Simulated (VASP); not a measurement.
# Mg16O17 (a cell with a defect) in VASP: settings compared

Mg16O17 (a cell with a defect) is run at these levels: LDA, PBEsol; tasks: single point.

Program: VASP 6.6.1. These are calculated values, not measurements. Logs are shortened: lines on timing, memory, paths and dates and some standing lists are left out, and cuts for length are marked.

### Step 1. The cell of the first run

The cell holds a defect, 33 atoms: a = 7.369 Å, b = 7.369 Å, c = 7.369 Å, α = 109.47°, β = 109.47°, γ = 109.47°.

### Step 2. Single point, LDA

INCAR

```
PREC     = Accurate       # precision mode
ENCUT    = 520            # plane-wave cutoff, eV
EDIFF    = 1E-6           # SCF threshold, eV
ISMEAR   = -1             # smearing method
SIGMA    = 0.01           # smearing width, eV
LREAL    = Auto         
LASPH    = True           # aspherical terms in the spheres
NELM     = 120            # most SCF steps
ALGO     = Normal         # electronic algorithm
ISIF     = 2              # what is computed and relaxed
LWAVE    = False          # write WAVECAR
LCHARG   = False          # write CHGCAR
NELECT   = 136.0        
NBANDS   = 89             # bands
GGA_COMPAT= False
```

KPOINTS

```
Automatic mesh
0
Gamma
  1 1 1
  0.25 0.25 0.25
```

POSCAR

```
Mg16O17
1.0
   -4.2543812300      4.2543812300      4.2543812300
    4.2543812300     -4.2543812300      4.2543812300
    4.2543812300      4.2543812300     -4.2543812300
Mg O
16 17
Direct
    0.0053634500      0.0052256000      0.0053584800
   -0.0083528100      0.2459867600      0.7509013300
   -0.0083711500      0.4983599500      0.4985148200
    0.0053514600      0.7528320600      0.2577666400
    0.2461112600     -0.0085155400      0.7508774400
    0.2458650100      0.2456712300      0.4981861800
    0.2461027100      0.4983409800      0.2440214300
    0.2440044300      0.7507620900      0.0033048700
    0.4984995800     -0.0085533600      0.4985102400
    0.4985036200      0.2459538700      0.2440097700
    0.4985058700      0.4984050800      0.0035868600
    0.4985093300      0.7510466500      0.7509589300
    0.7530090500      0.0052528700      0.2578095500
    0.7508894800      0.2438591700      0.0032672700
    0.7511506600      0.4983200800      0.7508704300
    0.7508853000      0.7507282800      0.4964003100
    0.0041248000      0.0040009700      0.5130710000
    0.0041012300      0.2605431100      0.2565009500
   -0.0071171400      0.4983526400      0.0074393100
   -0.0071059000      0.7549308200      0.7508833200
    0.2606748300      0.0039743100      0.2565172100
    0.2419507500      0.2418052000     -0.0112633600
    0.1825694600      0.4983990600      0.7509259700
    0.2419681300      0.7361929100      0.4943565200
    0.4985081100     -0.0072428200      0.0074626900
    0.4984979400      0.1823812100      0.7508734500
    0.4984983000      0.4983329200      0.4349264100
    0.4984975500      0.7549236000      0.2452768500
    0.7550455200     -0.0072615500      0.7508884700
    0.7363388400      0.2418302300      0.4943624900
    0.7550621600      0.4983743600      0.2452699100
    0.8144452900      0.8143216500      0.0668515900
    0.4984927100      0.4983441500      0.7508897600
```

Potentials or basis: VASP PAW LDA potentials, release 64 (Mg, O).

Run with:

```sh
$ cat potpaw_LDA.64/Mg/POTCAR potpaw_LDA.64/O/POTCAR > POTCAR
$ mpirun -np 1 vasp_std > vasp.out
```

OUTCAR:

```text
PREC = Accurate
   ENCUT = 520
   EDIFF = 1E-6
   ISMEAR = -1
   LREAL = Auto
   LASPH = True
   NELM = 120
   ISIF = 2
   NELECT = 136.0

 ion  position               nearest neighbor table
   1  0.005  0.005  0.005-  32 1.92  22 2.09  20 2.10  29 2.10  21 2.16  18 2.16   6 2.97   8 2.97
                            14 2.97   7 2.97  10 2.97   2 2.98   5 2.98   4 3.04  13 3.04  12 3.05
   2  0.992  0.246  0.751-  23 1.92  29 2.09  17 2.10  22 2.10  19 2.16  30 2.16  15 2.97  13 2.97
                             7 2.97  14 2.97   9 2.97   1 2.98  16 2.98   3 3.04   8 3.04  11 3.05
   3  0.992  0.498  0.499-  23 1.92  31 2.09  18 2.10  24 2.10  30 2.16  20 2.16  15 2.97  13 2.97
                            16 2.97   5 2.97  10 2.97   4 2.98  14 2.98   2 3.04   8 3.04  12 3.05
   4  0.005  0.753  0.258-  32 1.92  24 2.09  31 2.10  19 2.10  17 2.16  21 2.16   6 2.97  16 2.97
                             5 2.97   8 2.97   9 2.97   3 2.98   7 2.98  13 3.04   1 3.04  11 3.05
   5  0.246  0.991  0.751-  26 1.92  20 2.09  17 2.10  22 2.10  24 2.16  25 2.16  12 2.97   4 2.97
                             3 2.97  10 2.97   8 2.97  16 2.98   1 2.98   9 3.04  14 3.04   6 3.05
   6  0.246  0.246  0.498-  33 1.86  21 2.12  17 2.12  18 2.12  27 2.45  26 2.45  23 2.45   1 2.97
                             4 2.97  13 2.97  15 3.04  12 3.04  11 3.04  10 3.05   7 3.05   9 3.05
   7  0.246  0.498  0.244-  27 1.92  19 2.09  18 2.10  24 2.10  22 2.16  28 2.16  11 2.97   9 2.97
                             1 2.97   2 2.97   8 2.97  14 2.98   4 2.98  16 3.04  10 3.04   6 3.05
   8  0.244  0.751  0.003-  23 1.92  21 2.09  28 2.10  25 2.10  19 2.16  20 2.16  15 2.97   1 2.97
                             4 2.97   7 2.97   5 2.97  10 2.98   9 2.98   2 3.04   3 3.04  12 3.05
   9  0.498  0.991  0.499-  26 1.92  28 2.09  21 2.10  30 2.10  24 2.16  29 2.16  12 2.97  16 2.97
[... 16 lines left out ...]
  18  0.004  0.261  0.257-  14 2.09   7 2.10   3 2.10   6 2.12  13 2.16   1 2.16
  19  0.993  0.498  0.007-   7 2.09  14 2.10   4 2.10  15 2.12   8 2.16   2 2.16
  20  0.993  0.755  0.751-   5 2.09  16 2.10   1 2.10  15 2.12   3 2.16   8 2.16
  21  0.261  0.004  0.257-   8 2.09  10 2.10   9 2.10   6 2.12   4 2.16   1 2.16
  22  0.242  0.242  0.989-   1 2.09   2 2.10   5 2.10  11 2.12   7 2.16  10 2.16
[... 8 lines left out ...]
  31  0.755  0.498  0.245-   3 2.09   4 2.10  14 2.10  11 2.12  16 2.16  10 2.16
  32  0.814  0.814  0.067-  13 1.92   4 1.92   1 1.92  12 2.45  11 2.45  15 2.45
  33  0.498  0.498  0.751-   6 1.86  11 1.86  15 1.86  12 1.86

  LATTYP: Found a body centered cubic cell.
 ALAT       =     8.5087624600

  Lattice vectors:

 A1 = (  -4.2543812300,   4.2543812300,   4.2543812300)
 A2 = (   4.2543812300,  -4.2543812300,   4.2543812300)
 A3 = (   4.2543812300,   4.2543812300,  -4.2543812300)

Analysis of symmetry for initial positions (statically):
=====================================================================
 Subroutine PRICEL returns:
[... 174 lines left out ...]
   EMIN   =  10.00;   EMAX   =-10.00  energy-range for DOS
   EFERMI =   0.00;   METHOD = LEGACY
   ISMEAR =    -1;   SIGMA  =   0.01  broadening in eV -4-tet -1-fermi 0-gaus
   EFERMI_NEDOS =   21; number of points for ismear=-14 and -15
   IALGO  =     38    algorithm
   IMIX   =      4    mixing-type and parameters
     AMIX     =   0.40;   BMIX     =  1.00
     AMIX_MAG =   1.60;   BMIX_MAG =  1.00
  volume/ion in A,a.u.               =       9.33        62.99
  Fermi-wavevector in a.u.,A,eV,Ry     =   1.246612  2.355756 21.144027  1.554042
  Thomas-Fermi vector in A             =   2.380782
   LORBIT       =      0    0 simple, 1 ext, 2 COOP (PROOUT), +10 PAW based schemes
   GGA     = CA    functional components
   LHFCALC =     F    Hartree Fock is set to
   AEXX    =    0.0000 exact exchange contribution
   IVDW    =     0    specifies the selected vdW correction
   LEPSILON=     F    determine dielectric tensor
   LRPA    =     F    only Hartree local field effects (RPA)
 non-spin polarized calculation
  energy-cutoff  :      520.00
  volume of cell :      308.01
 maximum number of plane-waves:      8280
 NGX is ok and might be reduce to    54

 number of electron     135.9999999 magnetization

 Free energy of the ion-electron system (eV)
  ---------------------------------------------------
  ext. energy  EPLUGINS =         0.00000000
  ---------------------------------------------------
  free energy    TOTEN  =      -206.61902200 eV

  energy without entropy =     -206.61902200  energy(sigma->0) =     -206.61902200

 E-fermi :   4.8499     XC(G=0): -11.6414

 val. band max:        4.5781814979   @ k =   0.2500   0.2500   0.2500
 cond. band min:       9.5120297087   @ k =   0.2500   0.2500   0.2500
 fundamental gap:      4.9338482108
 Fermi energy:         4.8498750426

 k-point     1 :       0.2500    0.2500    0.2500
  band No.  band energies     occupation
      1     -13.7626      2.00000
      2     -13.7624      2.00000
      3     -13.7623      2.00000
      4     -13.4344      2.00000
      5     -12.9635      2.00000
      6     -12.9634      2.00000
[... 72 lines left out ...]
     79      12.1665      0.00000
     80      12.1666      0.00000
 [bands above 80 left out]

------------------------ aborting loop because EDIFF is reached ----------------------------------------

  FORCE on cell =-STRESS in cart. coord.  units (eV):
  Direction    XX          YY          ZZ          XY          YZ          ZX
  --------------------------------------------------------------------------------------
  -------------------------------------------------------------------------------------
  Total       14.7306321     14.7054236     14.7246661     -0.0015811     -0.0023500     -0.0007768
  in kB       76.6236372     76.4925111     76.5926039     -0.0082246     -0.0122237     -0.0040408
  external PRESSURE =      76.5695841 kB  Pullay stress =       0.0000000 kB

 VOLUME and BASIS-vectors are now :
 -----------------------------------------------------------------------------
  energy-cutoff  :      520.00
  volume of cell :      308.01
      direct lattice vectors                 reciprocal lattice vectors
    -4.254381230  4.254381230  4.254381230     0.000000000  0.117525904  0.117525904
     4.254381230 -4.254381230  4.254381230     0.117525904  0.000000000  0.117525904
     4.254381230  4.254381230 -4.254381230     0.117525904  0.117525904  0.000000000

 POSITION                                       TOTAL-FORCE (eV/Angst)
 -----------------------------------------------------------------------------------
      0.02221      0.02338      0.02225        -0.007988     -0.007756     -0.068076
      0.02230      6.36694      2.07075        -0.008143      0.008967      0.067627
      0.02232      4.21943      4.21811        -0.009397      0.069077      0.009818
      4.27670     -2.08343      2.12896        -0.009030     -0.068408     -0.008681
      6.36562      0.02342      2.07069         0.010007     -0.008005      0.067899
      2.11865      2.12030     -0.02829         0.046661      0.045615      0.042978
[... 25 lines left out ...]
      0.28389      0.28494      6.64498         0.082669      0.082445      0.081150
      3.19394      3.19520      1.04635         0.000394      0.000455     -0.000523
 -----------------------------------------------------------------------------------
    total drift:                               -0.008435     -0.009201      0.025518

  FREE ENERGIE OF THE ION-ELECTRON SYSTEM (eV)
  ---------------------------------------------------
  free  energy   TOTEN  =      -206.6190219983 eV

  energy  without entropy=     -206.6190219983  energy(sigma->0) =     -206.61902200
```

OSZICAR:

```text
N       E                     dE             d eps       ncg     rms          rms(c)
DAV:   1     0.719800425906E+03    0.71980E+03   -0.68514E+04   186   0.141E+03
DAV:   2    -0.184639752759E+03   -0.90444E+03   -0.88513E+03   219   0.301E+02
DAV:   3    -0.238397764539E+03   -0.53758E+02   -0.53529E+02   212   0.763E+01
DAV:   4    -0.238864596114E+03   -0.46683E+00   -0.46567E+00   212   0.785E+00
DAV:   5    -0.238870142692E+03   -0.55466E-02   -0.55432E-02   212   0.804E-01    0.312E+01
DAV:   6    -0.207857758038E+03    0.31012E+02   -0.13686E+02   203   0.373E+01    0.951E+00
DAV:   7    -0.207196651026E+03    0.66111E+00   -0.39682E+00   212   0.779E+00    0.576E+00
DAV:   8    -0.206680315966E+03    0.51634E+00   -0.55134E-01   204   0.313E+00    0.138E+00
DAV:   9    -0.206619265887E+03    0.61050E-01   -0.54933E-02   220   0.133E+00    0.409E-01
DAV:  10    -0.206620791911E+03   -0.15260E-02   -0.58896E-02   204   0.844E-01    0.322E-01
DAV:  11    -0.206619003034E+03    0.17889E-02   -0.10151E-02   212   0.374E-01    0.554E-02
DAV:  12    -0.206619035227E+03   -0.32192E-04   -0.87820E-04   204   0.102E-01    0.266E-02
DAV:  13    -0.206619024702E+03    0.10524E-04   -0.77919E-05   220   0.328E-02    0.118E-02
DAV:  14    -0.206619024687E+03    0.15156E-07   -0.11179E-05   204   0.130E-02    0.111E-02
DAV:  15    -0.206619022017E+03    0.26698E-05   -0.11529E-05   196   0.105E-02    0.217E-03
DAV:  16    -0.206619021998E+03    0.19119E-07   -0.45412E-07   116   0.304E-03
   1 F= -.20661902E+03 E0= -.20661902E+03  d E =-.260368E-11
```

Wall time 76 s (1 thread of Intel Xeon (Emerald Rapids), shared host); peak memory 0.33 GiB.

Results:

* Free energy: -206.6190 eV
* Largest force: 0.142 eV/Å

Forces in eV/Å, atoms in the order of the input:
```
Mg  -0.008 -0.008 -0.068
Mg  -0.008  0.009  0.068
Mg  -0.009  0.069  0.010
Mg  -0.009 -0.068 -0.009
Mg   0.010 -0.008  0.068
Mg   0.047  0.046  0.043
Mg   0.009  0.068 -0.009
Mg  -0.069  0.009  0.009
Mg   0.069 -0.010  0.010
Mg   0.069  0.009 -0.009
Mg  -0.045 -0.044  0.043
Mg  -0.043  0.043 -0.047
Mg  -0.069 -0.010 -0.009
Mg   0.011 -0.070  0.008
Mg   0.044 -0.043 -0.046
Mg   0.009  0.008 -0.067
O   -0.006 -0.004 -0.037
O   -0.001 -0.038 -0.002
O   -0.005  0.038  0.003
O   -0.003  0.003  0.039
O   -0.040 -0.002 -0.002
O    0.003  0.002 -0.037
O    0.082 -0.080 -0.084
O    0.002 -0.040  0.002
O    0.038 -0.005  0.003
O   -0.080  0.082 -0.083
O   -0.083 -0.082  0.081
O    0.040  0.003 -0.001
O    0.002 -0.003  0.041
O   -0.041  0.003  0.003
O    0.002  0.039 -0.002
O    0.083  0.082  0.081
O    0.000  0.000 -0.001
```

Caveat: the k points lie up to 1.04 Å⁻¹ apart, too coarse for converged energies, forces and pressures; the cell carries a net charge on a neutralising background, which shifts energy and pressure; the cell is charged against a uniform background, so pressure and absolute levels hang on convention.

### Step 3. Single point, PBEsol

INCAR

```
SYSTEM = Mg16O17
  PREC = Accurate
  ENCUT = 520
  EDIFF = 1E-6
  ISMEAR = -1
  SIGMA = 0.01
  LREAL = Auto
  LASPH = .True.
  NELM = 120
  ALGO = Normal
  ISIF = 2
  LWAVE = .False.
  LCHARG = .True.
  GGA = PS
  LELF = .True.
  LVHAR = .True.
  NELECT = 136.0
  NBANDS = 89
  GGA_COMPAT = .False.
```

KPOINTS is that of step 2.

POSCAR is that of step 2.

Potentials or basis: VASP PAW PBE potentials, release 64 (Mg, O).

Run with:

```sh
$ cat potpaw_PBE.64/Mg/POTCAR potpaw_PBE.64/O/POTCAR > POTCAR
$ mpirun -np 1 vasp_std > vasp.out
```

Wall time 80 s (1 thread of Intel Xeon 8481C, shared host); peak memory 0.4 GiB.

It converged, with:

```
Free energy   : -191.0372 eV
Largest force : 0.033 eV/Å
```

Forces in eV/Å, atoms in the order of the input:
```
Mg  -0.003 -0.004 -0.015
Mg  -0.002  0.003  0.013
Mg  -0.003  0.014  0.004
Mg  -0.005 -0.014 -0.001
Mg   0.004 -0.002  0.013
Mg   0.019  0.017  0.019
Mg   0.004  0.016 -0.002
Mg  -0.015  0.002  0.004
Mg   0.014 -0.003  0.004
Mg   0.016  0.003 -0.002
Mg  -0.020 -0.019  0.018
Mg  -0.019  0.017 -0.017
Mg  -0.015 -0.005 -0.001
Mg   0.004 -0.014  0.003
Mg   0.019 -0.018 -0.016
Mg   0.005  0.004 -0.014
O   -0.006 -0.005 -0.027
O   -0.011 -0.026 -0.010
O   -0.005  0.028  0.007
O   -0.009  0.007  0.025
O   -0.027 -0.011 -0.010
O    0.008  0.009 -0.027
O    0.014 -0.013 -0.016
O    0.005 -0.029  0.006
O    0.029 -0.005  0.007
O   -0.012  0.013 -0.015
O   -0.016 -0.016  0.017
O    0.025  0.011 -0.010
O    0.005 -0.008  0.028
O   -0.029  0.006  0.006
O    0.010  0.025 -0.009
O    0.015  0.016  0.015
O    0.001  0.001  0.001
```

Levels at points of the mesh, in eV from the Fermi level:
```tsv
k point	band 65	band 66	band 67	band 68	band 69	band 70	band 71	band 72
(0.25, 0.25, 0.25)	-1.88	-0.34	-0.34	-0.34	4.60	4.60	4.60	5.12
```

Caveat: the k points lie up to 1.04 Å⁻¹ apart, too coarse for converged energies, forces and pressures; the cell carries a net charge on a neutralising background, which shifts energy and pressure; the cell is charged against a uniform background, so pressure and absolute levels hang on convention; the PAW data sets were made with another functional, which shifts forces and pressure a little.

(Continued in part 2 of 2.)
